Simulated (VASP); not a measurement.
# Al3Cl (P-3m1) in VASP: single point with PBE

Aim: the single point of Al3Cl with PBE.

All numbers are computed with VASP 6.6.1; they aren't measurements. Logs are shortened: lines on timing, memory, paths and dates and some standing lists are left out, and cuts for length are marked.

## 1. The cell of the first run

Symmetry: P-3m1, No. 164, trigonal system. The conventional cell has a = 3.144 Å, b = 3.144 Å, c = 18.296 Å, α = 90.00°, β = 90.00°, γ = 120.00°. Within 3.3 Å of Al (site symmetry 3m) lie 3 Cl at 2.48 Å and 9 Al at 2.76 to 3.14 Å. Within 3.6 Å of Al (site symmetry 3m) lie 12 Al at 2.76 to 3.14 Å. Al (site symmetry 3m) has 12 Al at 2.86 to 3.14 Å within 3.8 Å. Cl (site symmetry 3m) has 3 Al at 2.48 Å and 6 Cl at 3.14 Å within 3.3 Å.

## 2. Single point, PBE

The input, INCAR:

```
PREC = Accurate ; ENCUT = 500
EDIFF = 1E-6 ; ISMEAR = 0
SIGMA = 0.2 ; LREAL = False
LASPH = True ; NELM = 120
ALGO = Normal ; ISIF = 2
LWAVE = False ; LCHARG = False
GGA = PE ; NBANDS = 26
GGA_COMPAT = False
```

The input, KPOINTS:

```
regular mesh
0
Gamma
  6 6 1
```

The input, POSCAR:

```
Al3Cl
1.0
    3.1437354992      0.0000000000      0.0000000000
   -1.5718677496      2.7225548051      0.0000000000
    0.0000000000      0.0000000000     18.2961858964
Al Cl
6 2
Direct
    0.3333333333      0.6666666667      0.7050387482
    0.0000000000      0.0000000000      0.8189105382
    0.6666666667      0.3333333333      0.9394917346
    0.6666666667      0.3333333333      0.2949612518
    0.0000000000      0.0000000000      0.1810894618
    0.3333333333      0.6666666667      0.0605082654
    0.6666666667      0.3333333333      0.6122985562
    0.3333333333      0.6666666667      0.3877014438
```

Potentials or basis: VASP PAW PBE potentials, release 64 (Al, Cl).

Command:

```
$ cat potpaw_PBE.64/Al/POTCAR potpaw_PBE.64/Cl/POTCAR > POTCAR
$ mpirun -np 1 vasp_std > vasp.out
```

OUTCAR:

```text
PREC = Accurate
   ENCUT = 500
   EDIFF = 1E-6
   ISMEAR = 0
   LREAL = False
   LASPH = True
   NELM = 120
   ISIF = 2
   GGA = PE

 ion  position               nearest neighbor table
   1  0.333  0.667  0.705-   7 2.48   7 2.48   7 2.48   2 2.76   2 2.76   2 2.76
   2  0.000  0.000  0.819-   1 2.76   1 2.76   1 2.76   3 2.86   3 2.86   3 2.86
   3  0.667  0.333  0.939-   2 2.86   2 2.86   2 2.86   6 2.86   6 2.86   6 2.86
   4  0.667  0.333  0.295-   8 2.48   8 2.48   8 2.48   5 2.76   5 2.76   5 2.76
   5  0.000  0.000  0.181-   4 2.76   4 2.76   4 2.76   6 2.86   6 2.86   6 2.86
   6  0.333  0.667  0.061-   5 2.86   5 2.86   5 2.86   3 2.86   3 2.86   3 2.86
   7  0.667  0.333  0.612-   1 2.48   1 2.48   1 2.48
   8  0.333  0.667  0.388-   4 2.48   4 2.48   4 2.48

  LATTYP: Found a hexagonal cell.
 ALAT       =     3.1437354992
 C/A-ratio  =     5.8198871696

  Lattice vectors:

 A1 = (   3.1437354992,   0.0000000000,   0.0000000000)
 A2 = (  -1.5718677496,   2.7225548051,   0.0000000000)
 A3 = (   0.0000000000,   0.0000000000,  18.2961858964)

Analysis of symmetry for initial positions (statically):
=====================================================================
 Subroutine PRICEL returns:
 Original cell was already a primitive cell.

 Routine SETGRP: Setting up the symmetry group for a
 hexagonal supercell.

 Subroutine GETGRP returns: Found 12 space group operations
 (whereof 12 operations were pure point group operations)
 out of a pool of 24 trial point group operations.

The static configuration has the point symmetry D_3d.

Analysis of symmetry for dynamics (positions and initial velocities):
=====================================================================
 Subroutine PRICEL returns:
 Original cell was already a primitive cell.

 Routine SETGRP: Setting up the symmetry group for a
 hexagonal supercell.

 Subroutine GETGRP returns: Found 12 space group operations
 (whereof 12 operations were pure point group operations)
 out of a pool of 24 trial point group operations.

The dynamic configuration has the point symmetry D_3d.

 Subroutine INISYM returns: Found 12 space group operations
 (whereof 12 operations are pure point group operations),
 and found     1 'primitive' translations

----------------------------------------------------------------------------------------

                                     Primitive cell

  volume of cell :     156.5969

  direct lattice vectors                    reciprocal lattice vectors
     3.143735499  0.000000000  0.000000000     0.318092919  0.183651032  0.000000000
    -1.571867750  2.722554805  0.000000000     0.000000000  0.367302064  0.000000000
     0.000000000  0.000000000 18.296185896     0.000000000  0.000000000  0.054656200

  length of vectors
     3.143735499  3.143735499 18.296185896     0.367302064  0.367302064  0.054656200

  position of ions in fractional coordinates (direct lattice)
     0.333333333  0.666666667  0.705038748
     0.000000000  0.000000000  0.818910538
     0.666666667  0.333333333  0.939491735
     0.666666667  0.333333333  0.294961252
     0.000000000  0.000000000  0.181089462
     0.333333333  0.666666667  0.060508265
     0.666666667  0.333333333  0.612298556
     0.333333333  0.666666667  0.387701444

  ion indices of the primitive-cell ions
   primitive index   ion index
                 1           1
                 2           2
                 3           3
                 4           4
                 5           5
                 6           6
                 7           7
                 8           8

----------------------------------------------------------------------------------------

 KPOINTS: regular mesh

Automatic generation of k-mesh.
 Grid dimensions read from file:
 generate k-points for:    6    6    1

 Generating k-lattice:

  Cartesian coordinates                     Fractional coordinates (reciprocal lattice)
     0.053015486  0.030608505  0.000000000     0.166666667  0.000000000  0.000000000
     0.000000000  0.061217011  0.000000000     0.000000000  0.166666667  0.000000000
     0.000000000  0.000000000  0.054656200     0.000000000  0.000000000  1.000000000

  Length of vectors
     0.061217011  0.061217011  0.054656200

  Shift w.r.t. Gamma in fractional coordinates (k-lattice)
     0.000000000  0.000000000  0.000000000

 Subroutine IBZKPT returns following result:
 ===========================================

 Found      7 irreducible k-points:

 Following reciprocal coordinates:
            Coordinates               Weight
  0.000000  0.000000  0.000000      1.000000
  0.166667  0.000000  0.000000      6.000000
  0.333333  0.000000  0.000000      6.000000
  0.500000  0.000000  0.000000      3.000000
  0.166667  0.166667  0.000000      6.000000
  0.333333  0.166667  0.000000     12.000000
  0.333333  0.333333  0.000000      2.000000
   k-points           NKPTS =      7   k-points in BZ     NKDIM =      7   number of bands    NBANDS=     26
   number of dos      NEDOS =    301   number of ions     NIONS =      8
   total plane-waves  NPLWV =  80640
   dimension x,y,z NGX =    24 NGY =   24 NGZ =  140
   dimension x,y,z NGXF=    48 NGYF=   48 NGZF=  280
   ions per type =               6   2
   NGX,Y,Z   is equivalent  to a cutoff of  12.69, 12.69, 12.72 a.u.
   NGXF,Y,Z  is equivalent  to a cutoff of  25.38, 25.38, 25.44 a.u.
 SYSTEM =  unknown system
   PREC   = accura    normal or accurate (medium, high low for compatibility)
   ISTART =      0    job   : 0-new  1-cont  2-samecut
   ICHARG =      2    charge: 1-file 2-atom 10-const
   ISPIN  =      1    spin polarized calculation?
   LNONCOLLINEAR =      F non collinear calculations
   LSORBIT =      F    spin-orbit coupling
   LASPH  =      T    aspherical Exc in radial PAW
   ENCUT  =  500.0 eV  36.75 Ry    6.06 a.u.   5.73  5.73 33.36*2*pi/ulx,y,z
   NELM   =    120;   NELMIN=  2; NELMDL= -5     # of ELM steps
   EDIFF  = 0.1E-05   stopping-criterion for ELM
   LREAL  =      F    real-space projection
   EDIFFG = 0.1E-04   stopping-criterion for IOM
   NSW    =      0    number of steps for IOM
   IBRION =     -1    ionic relax: 0-MD 1-quasi-New 2-CG
   NFREE  =      0    steps in history (QN), initial steepest desc. (CG)
   ISIF   =      2    stress and relaxation
   ISYM   =      2    0-nonsym 1-usesym 2-fastsym
   POTIM  = 0.5000    time-step for ionic-motion
   TEBEG  =    0.0;   TEEND  =   0.0 temperature during run
   PSTRESS=    0.0 pullay stress
   NELECT =      32.0000    total number of electrons
   NUPDOWN=      -1.0000    fix difference up-down
   EMIN   =  10.00;   EMAX   =-10.00  energy-range for DOS
   EFERMI =   0.00;   METHOD = LEGACY
   ISMEAR =     0;   SIGMA  =   0.20  broadening in eV -4-tet -1-fermi 0-gaus
   EFERMI_NEDOS =   21; number of points for ismear=-14 and -15
   IALGO  =     38    algorithm
   IMIX   =      4    mixing-type and parameters
     AMIX     =   0.40;   BMIX     =  1.00
     AMIX_MAG =   1.60;   BMIX_MAG =  1.00
  volume/ion in A,a.u.               =      19.57       132.10
  Fermi-wavevector in a.u.,A,eV,Ry     =   0.964267  1.822200 12.650832  0.929810
  Thomas-Fermi vector in A             =   2.093883
   LORBIT       =      0    0 simple, 1 ext, 2 COOP (PROOUT), +10 PAW based schemes
   GGA     = PE    functional components
   LHFCALC =     F    Hartree Fock is set to
   AEXX    =    0.0000 exact exchange contribution
   IVDW    =     0    specifies the selected vdW correction
   LEPSILON=     F    determine dielectric tensor
   LRPA    =     F    only Hartree local field effects (RPA)
 non-spin polarized calculation
 Gauss-broadening in eV      SIGMA  =   0.20
  energy-cutoff  :      500.00
  volume of cell :      156.60
 maximum number of plane-waves:      3992
 NGX is ok and might be reduce to    24

 number of electron      32.0000003 magnetization

 Free energy of the ion-electron system (eV)
  ---------------------------------------------------
  ext. energy  EPLUGINS =         0.00000000
  ---------------------------------------------------
  free energy    TOTEN  =       -27.95782802 eV

  energy without entropy =      -27.88873130  energy(sigma->0) =      -27.92327966

 E-fermi :   6.2434     XC(G=0):  -9.3597

 val. band max:        6.1558876201   @ k =   0.3333   0.3333   0.0000
 cond. band min:       6.3458966880   @ k =   0.3333   0.1667   0.0000
 fundamental gap:      0.1900090679
 Fermi energy:         6.2433921061

 k-point     1 :       0.0000    0.0000    0.0000
  band No.  band energies     occupation
      1     -12.0029      2.00000
      2     -11.9827      2.00000
      3      -4.0108      2.00000
      4      -3.6982      2.00000
      5      -2.9174      2.00000
      6      -1.8388      2.00000
[... 18 lines left out ...]
     25      14.0061      0.00000
     26      14.0988      0.00000

 k-point     2 :       0.1667    0.0000    0.0000
  band No.  band energies     occupation
      1     -11.7265      2.00000
      2     -11.7076      2.00000
      3      -3.4776      2.00000
      4      -3.1896      2.00000
      5      -2.4337      2.00000
      6      -1.4022      2.00000
[... 18 lines left out ...]
     25      12.1990      0.00000
     26      12.5357      0.00000

 k-point     3 :       0.3333    0.0000    0.0000
  band No.  band energies     occupation
      1     -11.0788      2.00000
      2     -11.0652      2.00000
      3      -2.0214      2.00000
      4      -1.9066      2.00000
      5      -1.2518      2.00000
      6      -0.7130      2.00000
[... 18 lines left out ...]
     25      10.6632      0.00000
     26      11.1999      0.00000

 k-point     4 :       0.5000    0.0000    0.0000
  band No.  band energies     occupation
      1     -10.6838      2.00000
      2     -10.6773      2.00000
      3      -2.0669      2.00000
      4      -2.0519      2.00000
      5      -0.0443      2.00000
      6       0.0104      2.00000
[... 18 lines left out ...]
     25      10.2247      0.00000
     26      10.7799      0.00000

 k-point     5 :       0.1667    0.1667    0.0000
  band No.  band energies     occupation
      1     -11.2578      2.00000
      2     -11.2423      2.00000
      3      -2.4526      2.00000
      4      -2.2455      2.00000
      5      -1.5485      2.00000
      6      -0.6773      2.00000
[... 18 lines left out ...]
     25      11.2336      0.00000
     26      11.4440      0.00000

 k-point     6 :       0.3333    0.1667    0.0000
  band No.  band energies     occupation
      1     -10.6973      2.00000
      2     -10.6894      2.00000
      3      -1.6485      2.00000
      4      -1.6333      2.00000
      5      -0.2893      2.00000
      6      -0.1309      2.00000
[... 18 lines left out ...]
     25       9.9741      0.00000
     26      10.4199      0.00000

 k-point     7 :       0.3333    0.3333    0.0000
  band No.  band energies     occupation
      1     -10.4920      2.00000
      2     -10.4920      2.00000
      3      -1.1063      2.00000
      4      -1.1063      2.00000
      5      -0.5959      2.00000
      6      -0.5708      2.00000
[... 18 lines left out ...]
     25       9.4143      0.00000
     26       9.4143      0.00000

------------------------ aborting loop because EDIFF is reached ----------------------------------------

  FORCE on cell =-STRESS in cart. coord.  units (eV):
  Direction    XX          YY          ZZ          XY          YZ          ZX
  --------------------------------------------------------------------------------------
  -------------------------------------------------------------------------------------
  Total       -0.0546840     -0.0546840      0.0226032      0.0000000      0.0000000     -0.0000000
  in kB       -0.5594835     -0.5594835      0.2312585      0.0000000      0.0000000     -0.0000000
  external PRESSURE =      -0.2959028 kB  Pullay stress =       0.0000000 kB

 VOLUME and BASIS-vectors are now :
 -----------------------------------------------------------------------------
  energy-cutoff  :      500.00
  volume of cell :      156.60
      direct lattice vectors                 reciprocal lattice vectors
     3.143735499  0.000000000  0.000000000     0.318092919  0.183651032  0.000000000
    -1.571867750  2.722554805  0.000000000     0.000000000  0.367302064  0.000000000
     0.000000000  0.000000000 18.296185896     0.000000000  0.000000000  0.054656200

 POSITION                                       TOTAL-FORCE (eV/Angst)
 -----------------------------------------------------------------------------------
     -0.00000      1.81504     12.89952        -0.000000     -0.000000     -0.010822
      0.00000      0.00000     14.98294        -0.000000      0.000000     -0.002725
      1.57187      0.90752     17.18912        -0.000000     -0.000000      0.004453
      1.57187      0.90752      5.39667        -0.000000      0.000000      0.010822
      0.00000      0.00000      3.31325        -0.000000      0.000000      0.002725
     -0.00000      1.81504      1.10707        -0.000000      0.000000     -0.004453
      1.57187      0.90752     11.20273         0.000000      0.000000      0.029386
     -0.00000      1.81504      7.09346         0.000000      0.000000     -0.029386
 -----------------------------------------------------------------------------------
    total drift:                                0.000000      0.000000     -0.000000

  FREE ENERGIE OF THE ION-ELECTRON SYSTEM (eV)
  ---------------------------------------------------
  free  energy   TOTEN  =       -27.9578280212 eV

  energy  without entropy=      -27.8887312974  energy(sigma->0) =      -27.92327966
```

Wall time 32 s (1 thread of Intel Xeon 8481C, shared host); peak memory 0.26 GiB.

Results:

* Free energy: -27.9578 eV
* Pressure: 0.0 GPa
* Largest force: 0.029 eV/Å
* Band gap on the k mesh: zero (bands 16 and 17 overlap by 4.96 eV)

Forces on the atoms (eV/Å):
```
Al   0.000  0.000 -0.011
Al   0.000  0.000 -0.003
Al   0.000  0.000  0.004
Al   0.000  0.000  0.011
Al   0.000  0.000  0.003
Al   0.000  0.000 -0.004
Cl   0.000  0.000  0.029
Cl   0.000  0.000 -0.029
```

Stress tensor (GPa, compression positive):
```
-0.06  0.00  0.00
 0.00 -0.06  0.00
 0.00  0.00  0.02
```

Levels at points of the mesh, in eV from the Fermi level:
```csv
k point,band 14,band 15,band 16,band 17,band 18,band 19
"(0.00, 0.00, 0.00)",-1.48,0.29,2.77,3.96,5.23,5.33
"(0.50, 0.00, 0.00)",-3.51,-2.39,-1.62,-0.50,-0.14,1.60
```

Caveat: the k points lie up to 0.38 Å⁻¹ apart, too coarse for converged energies and pressures of a metal; this functional lacks dispersion, which binds layers or chains, so the pressure and a relaxed spacing across them are unreliable.

The gap in the log of VASP goes by the Fermi energy; the results here count the filled bands.